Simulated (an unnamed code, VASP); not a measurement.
## Sr in VASP and in the unnamed code

Contents of POSCAR:

```
Sr
1.0
    4.0945002096      0.0000000000      0.0000000000
   -2.0472501048      3.5459411973      0.0000000000
    0.0000000000      0.0000000000      7.0500000000
Sr
2
Direct
    0.3333333333      0.6666666667      0.2500000000
    0.6666666667      0.3333333333      0.7500000000
```

File INCAR.step1:

```
  PREC = Accurate
  ENCUT = 520
  ISMEAR = 0
  SIGMA = 0.15
  LREAL = False
  LASPH = True
  NELM = 60
  NBANDS = 17
  GGA = PE
  ALGO = Normal
  EDIFF = 1E-4
  LWAVE = True
  LCHARG = False
```

Contents of INCAR.step2:

```
  PREC = Accurate
  ENCUT = 520
  EDIFF = 1E-6
  ISMEAR = 0
  SIGMA = 0.15
  LREAL = False
  LASPH = True
  NELM = 60
  ALGO = Normal
  ISIF = 2
  LWAVE = False
  LCHARG = False
  METAGGA = R2SCAN
  LMIXTAU = True
  NBANDS = 17
  ISTART = 1
```

KPOINTS

```
regular mesh
0
Gamma
  12 12 8
```

Input for the unnamed code:

```yaml
crystal:
  lattice:
    - [4.0945002096, 0.0, 0.0]
    - [-2.0472501048, 3.5459411973, 0.0]
    - [0.0, 0.0, 7.05]
  atoms:
    - { symbol: Sr, position: [0.3333333333, 0.6666666667, 0.25] }
    - { symbol: Sr, position: [0.6666666667, 0.3333333333, 0.75] }
basis:
  ecutwfc: 500
kpoints:
  mp_grid: { grid: [12, 12, 8] }
hamiltonian:
  xc: r2scan
scf:
  occupations: { method: gaussian, width: 0.15 }
output:
  forces: true
  stress: true
  eigenvalues: true
```

Change from the starting cell: strain -0.050 along x and y, +0.000 along z, atoms carried along.

Alike in both runs: task single point; functional r2SCAN; k mesh 12 × 12 × 8; occupations gaussian, width 0.15 eV; no spin polarisation.

|  | VASP | unnamed code |
| --- | --- | --- |
| version | VASP 6.6.1 | unnamed code |
| potentials or method | VASP PAW PBE potentials, release 64 (Sr_sv) | scalar-relativistic, plane waves, PAW |
| plane-wave cutoff (eV) | 520 | 500 |
| valence electrons in the cell | 20 | 20 |

```csv
,VASP,unnamed code,unnamed code less VASP
gap on the k mesh at the Fermi level (eV),none,none,-
pressure (GPa),1.5,1.5,-0.02
"traceless stress, the component that is largest in VASP (GPa)",-0.78,-0.78,-0.001
```

VASP's potentials were made for PBE, not for r2SCAN. A gap of «none» marks a metal or a gap that the smearing closes.

How long it took:

|  | VASP | unnamed code |
| --- | --- | --- |
| wall time | not given | 22 s |
| run on | 1 core | 1 thread |
| processor | AMD EPYC 7R13 (Zen 3) | Arm Neoverse V1 |
| launch command | `mpirun -np 1 vasp_std > vasp.out` | `dft run input.yaml --threads 1 --pin off --max-ram 2560MiB --backend cpu --events-out ev --progress --plain --runs-dir out` |

Each run was timed once on a host shared with other jobs, which can slow it. A time includes anything else that the run computed. The unnamed code was a development build.
